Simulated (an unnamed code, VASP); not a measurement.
**Zr3O: VASP beside the unnamed code**

```xyz
8
Lattice="5.6517 0.0000 0.0000 -2.8259 4.8945 0.0000 0.0000 0.0000 5.2001" Properties=species:S:1:pos:R:3 pbc="T T T"
Zr    1.9244    0.0000    0.0000
Zr    0.9622    1.6666    2.6001
Zr   -0.9622    1.6666    0.0000
Zr    3.7273    0.0000    2.6001
Zr    1.8637    3.2279    0.0000
Zr   -1.8637    3.2279    2.6001
O     0.0000    3.2630    1.3000
O     2.8259    1.6315    3.9001
```

Alike in both runs: functional r2SCAN; k mesh 7 × 7 × 7; occupations fermi-dirac, width 0.1 eV; no spin polarisation.

The unnamed code relaxed the structure, and its values are those at the end. VASP's run is a single point on that final structure, the one shown.

```csv
,VASP,unnamed code
version,VASP 6.6.1,unnamed code
potentials or method,"VASP PAW PBE potentials, release 64 (Zr_sv, O), cutoff 520 eV",PAW plane waves
valence electrons in the cell,84,84
```

VASP gave:

```
pressure (GPa)                     : 0.1
rms of the force components (eV/Å) : 0.005
```

Problem. What did the unnamed code give for the same quantities?

Solution. Pressure (GPa): 0.0; rms of the force components (eV/Å): 0.001.

VASP's potentials were made for PBE, not for r2SCAN. The unnamed code's warnings: stress scf threshold loose.

Run times:

- unnamed code: 50 s of wall time on 2 threads of an Intel Xeon Platinum 8375C (Ice Lake), started by `dft run input.yaml --threads 2 --pin off --max-ram 5632MiB --backend cpu --events-out ev --progress --plain --runs-dir out`.

Each time is that of a single run on a host shared with other jobs, which can slow it. The unnamed code's time covers its whole relaxation, of 2 steps. The unnamed code was a development build. These times show the scale of the cost.
